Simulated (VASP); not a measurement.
# I (Cmce) in VASP: single point with PBEsol

Aim: the single point of I with PBEsol.

Everything below comes from runs of VASP 6.6.1. Logs are shortened: lines on timing, memory, paths and dates and some standing lists are left out, and cuts for length are marked.

## Step 1: The cell of the first run

Symmetry: Cmce, No. 64, orthorhombic system. Conventional cell: a = 7.516 Å, b = 4.347 Å, c = 9.728 Å, α = 90.00°, β = 90.00°, γ = 90.00°. I (site symmetry m) has 4 I at 2.81 to 3.74 Å within 3.8 Å.

## Step 2: Single point, PBEsol

File INCAR:

```
PREC = Accurate ; ENCUT = 500
EDIFF = 1E-6 ; ISMEAR = -1
SIGMA = 0.05 ; LREAL = False
LASPH = True ; NELM = 120
ALGO = Normal ; ISIF = 2
LWAVE = False ; LCHARG = True
GGA = PS ; LELF = True
LVHAR = True ; NBANDS = 22
GGA_COMPAT = False
```

File KPOINTS:

```
Automatic mesh
0
Gamma
  5 5 2
```

File POSCAR:

```
I
1.0
    3.7582430735     -2.1733943199      0.0000000000
    3.7582430735      2.1733943199      0.0000000000
    0.0000000000      0.0000000000      9.7284995521
I
4
Direct
    0.8307187397      0.1692812603      0.1228187157
    0.6692812603      0.3307187397      0.6228187157
    0.1692812603      0.8307187397      0.8771812843
    0.3307187397      0.6692812603      0.3771812843
```

Potentials or basis: VASP PAW PBE potentials, release 64 (I).

The run is started by

```sh
$ cat potpaw_PBE.64/I/POTCAR > POTCAR
$ mpirun -np 1 vasp_std > vasp.out
```

OUTCAR:

```text
PREC = Accurate
   ENCUT = 500
   EDIFF = 1E-6
   ISMEAR = -1
   LREAL = False
   LASPH = True
   NELM = 120
   ISIF = 2
   GGA = PS

 ion  position               nearest neighbor table
   1  0.831  0.169  0.123-   3 2.81   4 3.29   4 3.29
   2  0.669  0.331  0.623-   4 2.81   3 3.29   3 3.29
   3  0.169  0.831  0.877-   1 2.81   2 3.29   2 3.29
   4  0.331  0.669  0.377-   2 2.81   1 3.29   1 3.29

  LATTYP: Found a base centered orthorhombic cell.
 ALAT       =     4.3467886398
 B/A-ratio  =     1.7292044242
 C/A-ratio  =     2.2380889338

  Lattice vectors:

 A1 = (  -3.7582430735,  -2.1733943199,   0.0000000000)
 A2 = (   3.7582430735,  -2.1733943199,   0.0000000000)
 A3 = (   0.0000000000,   0.0000000000,   9.7284995521)

Analysis of symmetry for initial positions (statically):
=====================================================================
 Subroutine PRICEL returns:
 Original cell was already a primitive cell.

 Routine SETGRP: Setting up the symmetry group for a
 base centered orthorhombic supercell.

 Subroutine GETGRP returns: Found  8 space group operations
 (whereof  4 operations were pure point group operations)
 out of a pool of  8 trial point group operations.

The static configuration has the point symmetry C_2h.
 The point group associated with its full space group is D_2h.

Analysis of symmetry for dynamics (positions and initial velocities):
=====================================================================
 Subroutine PRICEL returns:
 Original cell was already a primitive cell.

 Routine SETGRP: Setting up the symmetry group for a
 base centered orthorhombic supercell.

 Subroutine GETGRP returns: Found  8 space group operations
 (whereof  4 operations were pure point group operations)
 out of a pool of  8 trial point group operations.

The dynamic configuration has the point symmetry C_2h.
 The point group associated with its full space group is D_2h.

 Subroutine INISYM returns: Found  8 space group operations
 (whereof  4 operations are pure point group operations),
 and found     1 'primitive' translations

----------------------------------------------------------------------------------------

                                     Primitive cell

  volume of cell :     158.9276

  direct lattice vectors                    reciprocal lattice vectors
     3.758243074 -2.173394320  0.000000000     0.133040889 -0.230054894  0.000000000
     3.758243074  2.173394320  0.000000000     0.133040889  0.230054894  0.000000000
     0.000000000  0.000000000  9.728499552     0.000000000  0.000000000  0.102790774

  length of vectors
     4.341432237  4.341432237  9.728499552     0.265753895  0.265753895  0.102790774

  position of ions in fractional coordinates (direct lattice)
     0.830718740  0.169281260  0.122818716
     0.669281260  0.330718740  0.622818716
     0.169281260  0.830718740  0.877181284
     0.330718740  0.669281260  0.377181284

  ion indices of the primitive-cell ions
   primitive index   ion index
                 1           1
                 2           2
                 3           3
                 4           4

----------------------------------------------------------------------------------------

 KPOINTS: Automatic mesh

Automatic generation of k-mesh.
 Grid dimensions read from file:
 generate k-points for:    5    5    2

 Generating k-lattice:

  Cartesian coordinates                     Fractional coordinates (reciprocal lattice)
     0.026608178 -0.046010979  0.000000000     0.200000000  0.000000000  0.000000000
     0.026608178  0.046010979  0.000000000     0.000000000  0.200000000  0.000000000
     0.000000000  0.000000000  0.051395387     0.000000000  0.000000000  0.500000000

  Length of vectors
     0.053150779  0.053150779  0.051395387

  Shift w.r.t. Gamma in fractional coordinates (k-lattice)
     0.000000000  0.000000000  0.000000000

 Subroutine IBZKPT returns following result:
 ===========================================

 Found     18 irreducible k-points:

 Following reciprocal coordinates:
            Coordinates               Weight
  0.000000  0.000000  0.000000      1.000000
  0.200000  0.000000  0.000000      4.000000
  0.400000 -0.000000  0.000000      4.000000
  0.200000  0.200000  0.000000      2.000000
  0.400000  0.200000  0.000000      4.000000
 -0.400000  0.200000  0.000000      4.000000
[... 10 lines left out ...]
  0.400000  0.400000  0.500000      2.000000
 -0.400000  0.400000  0.500000      2.000000
   k-points           NKPTS =     18   k-points in BZ     NKDIM =     18   number of bands    NBANDS=     22
   number of dos      NEDOS =    301   number of ions     NIONS =      4
   total plane-waves  NPLWV =  73728
   dimension x,y,z NGX =    32 NGY =   32 NGZ =   72
   dimension x,y,z NGXF=    64 NGYF=   64 NGZF=  144
   ions per type =               4
   NGX,Y,Z   is equivalent  to a cutoff of  12.25, 12.25, 12.30 a.u.
   NGXF,Y,Z  is equivalent  to a cutoff of  24.51, 24.51, 24.61 a.u.
 SYSTEM =  unknown system
   PREC   = accura    normal or accurate (medium, high low for compatibility)
   ISTART =      0    job   : 0-new  1-cont  2-samecut
   ICHARG =      2    charge: 1-file 2-atom 10-const
   ISPIN  =      1    spin polarized calculation?
   LNONCOLLINEAR =      F non collinear calculations
   LSORBIT =      F    spin-orbit coupling
   LASPH  =      T    aspherical Exc in radial PAW
   ENCUT  =  500.0 eV  36.75 Ry    6.06 a.u.   7.92  7.92 17.74*2*pi/ulx,y,z
   NELM   =    120;   NELMIN=  2; NELMDL= -5     # of ELM steps
   EDIFF  = 0.1E-05   stopping-criterion for ELM
   LREAL  =      F    real-space projection
   EDIFFG = 0.1E-04   stopping-criterion for IOM
   NSW    =      0    number of steps for IOM
   IBRION =     -1    ionic relax: 0-MD 1-quasi-New 2-CG
   NFREE  =      0    steps in history (QN), initial steepest desc. (CG)
   ISIF   =      2    stress and relaxation
   ISYM   =      2    0-nonsym 1-usesym 2-fastsym
   POTIM  = 0.5000    time-step for ionic-motion
   TEBEG  =    0.0;   TEEND  =   0.0 temperature during run
   PSTRESS=    0.0 pullay stress
   NELECT =      28.0000    total number of electrons
   NUPDOWN=      -1.0000    fix difference up-down
   EMIN   =  10.00;   EMAX   =-10.00  energy-range for DOS
   EFERMI =   0.00;   METHOD = LEGACY
   ISMEAR =    -1;   SIGMA  =   0.05  broadening in eV -4-tet -1-fermi 0-gaus
   EFERMI_NEDOS =   21; number of points for ismear=-14 and -15
   IALGO  =     38    algorithm
   IMIX   =      4    mixing-type and parameters
     AMIX     =   0.40;   BMIX     =  1.00
     AMIX_MAG =   1.60;   BMIX_MAG =  1.00
  volume/ion in A,a.u.               =      39.73       268.12
  Fermi-wavevector in a.u.,A,eV,Ry     =   0.917757  1.734309 11.459889  0.842278
  Thomas-Fermi vector in A             =   2.042762
   LORBIT       =      0    0 simple, 1 ext, 2 COOP (PROOUT), +10 PAW based schemes
   GGA     = PS    functional components
   LHFCALC =     F    Hartree Fock is set to
   AEXX    =    0.0000 exact exchange contribution
   IVDW    =     0    specifies the selected vdW correction
   LEPSILON=     F    determine dielectric tensor
   LRPA    =     F    only Hartree local field effects (RPA)
 non-spin polarized calculation
  energy-cutoff  :      500.00
  volume of cell :      158.93
 maximum number of plane-waves:      4056
   NGX = 15   NGY = 15   NGZ = 35

 number of electron      27.9999995 magnetization

 Free energy of the ion-electron system (eV)
  ---------------------------------------------------
  ext. energy  EPLUGINS =         0.00000000
  ---------------------------------------------------
  free energy    TOTEN  =        -7.01322417 eV

  energy without entropy =       -7.01320745  energy(sigma->0) =       -7.01321581

 E-fermi :   3.6784     XC(G=0):  -8.5229

 val. band max:        3.2853536621   @ k =   0.0000   0.0000   0.0000
 cond. band min:       4.1317827729   @ k =   0.4000   0.4000   0.0000
 fundamental gap:      0.8464291108
 Fermi energy:         3.6784045039

 k-point     1 :       0.0000    0.0000    0.0000
  band No.  band energies     occupation
      1     -10.5815      2.00000
      2      -9.7332      2.00000
      3      -9.0365      2.00000
      4      -7.5085      2.00000
      5      -1.6402      2.00000
      6       0.2187      2.00000
[... 14 lines left out ...]
     21      10.4472      0.00000
     22      11.0257      0.00000

 k-point     2 :       0.2000    0.0000    0.0000
  band No.  band energies     occupation
      1     -10.3905      2.00000
      2      -9.6617      2.00000
      3      -8.8907      2.00000
      4      -7.6735      2.00000
      5      -1.5753      2.00000
      6      -0.4338      2.00000
[... 14 lines left out ...]
     21      10.3176      0.00000
     22      10.5515      0.00000

 k-point     3 :       0.4000   -0.0000    0.0000
  band No.  band energies     occupation
      1      -9.9420      2.00000
      2      -9.6275      2.00000
      3      -8.5397      2.00000
      4      -8.0977      2.00000
      5      -1.7588      2.00000
      6      -1.5354      2.00000
[... 14 lines left out ...]
     21      11.2267      0.00000
     22      11.6273      0.00000
[... 326 lines left out ...]
 k-point    17 :       0.4000    0.4000    0.5000
  band No.  band energies     occupation
      1     -10.0372      2.00000
      2     -10.0372      2.00000
      3      -8.0105      2.00000
      4      -8.0105      2.00000
      5      -0.7390      2.00000
      6      -0.7390      2.00000
[... 14 lines left out ...]
     21      10.7502      0.00000
     22      10.7502      0.00000

 k-point    18 :      -0.4000    0.4000    0.5000
  band No.  band energies     occupation
      1      -9.9028      2.00000
      2      -9.9028      2.00000
      3      -8.0823      2.00000
      4      -8.0823      2.00000
      5      -1.1123      2.00000
      6      -1.1123      2.00000
[... 14 lines left out ...]
     21      10.7266      0.00000
     22      10.7266      0.00000

------------------------ aborting loop because EDIFF is reached ----------------------------------------

  FORCE on cell =-STRESS in cart. coord.  units (eV):
  Direction    XX          YY          ZZ          XY          YZ          ZX
  --------------------------------------------------------------------------------------
  -------------------------------------------------------------------------------------
  Total        0.0371753      0.0117288      0.0215716      0.0000000      0.0000000      0.0000000
  in kB        0.3747706      0.1182401      0.2174674      0.0000000      0.0000000      0.0000000
  external PRESSURE =       0.2368260 kB  Pullay stress =       0.0000000 kB

 VOLUME and BASIS-vectors are now :
 -----------------------------------------------------------------------------
  energy-cutoff  :      500.00
  volume of cell :      158.93
      direct lattice vectors                 reciprocal lattice vectors
     3.758243074 -2.173394320  0.000000000     0.133040889 -0.230054894  0.000000000
     3.758243074  2.173394320  0.000000000     0.133040889  0.230054894  0.000000000
     0.000000000  0.000000000  9.728499552     0.000000000  0.000000000  0.102790774

 POSITION                                       TOTAL-FORCE (eV/Angst)
 -----------------------------------------------------------------------------------
      3.75824     -1.43756      1.19484         0.000000     -0.000670      0.004326
      3.75824     -0.73583      6.05909         0.000000      0.000670      0.004326
      3.75824      1.43756      8.53366         0.000000      0.000670     -0.004326
      3.75824      0.73583      3.66941         0.000000     -0.000670     -0.004326
 -----------------------------------------------------------------------------------
    total drift:                               -0.000000      0.000000     -0.000000

  FREE ENERGIE OF THE ION-ELECTRON SYSTEM (eV)
  ---------------------------------------------------
  free  energy   TOTEN  =        -7.0132241676 eV

  energy  without entropy=       -7.0132074457  energy(sigma->0) =       -7.01321581
```

Wall time 62 s (1 thread of Intel Xeon 8481C, shared host); peak memory 0.25 GiB.

What came out:

* Free energy: -7.0132 eV
* Pressure: 0.0 GPa
* Largest force: 0.004 eV/Å
* Band gap on the k mesh: 0.85 eV (least direct gap 0.99 eV)

Forces on the atoms (eV/Å):
```
I    0.000 -0.001  0.004
I    0.000  0.001  0.004
I    0.000  0.001 -0.004
I    0.000 -0.001 -0.004
```

Caveat: the PAW data sets were made with another functional, which shifts forces and pressure a little; spin-orbit coupling is left out, which moves the levels of the heavy elements. A k mesh can miss the band edges.
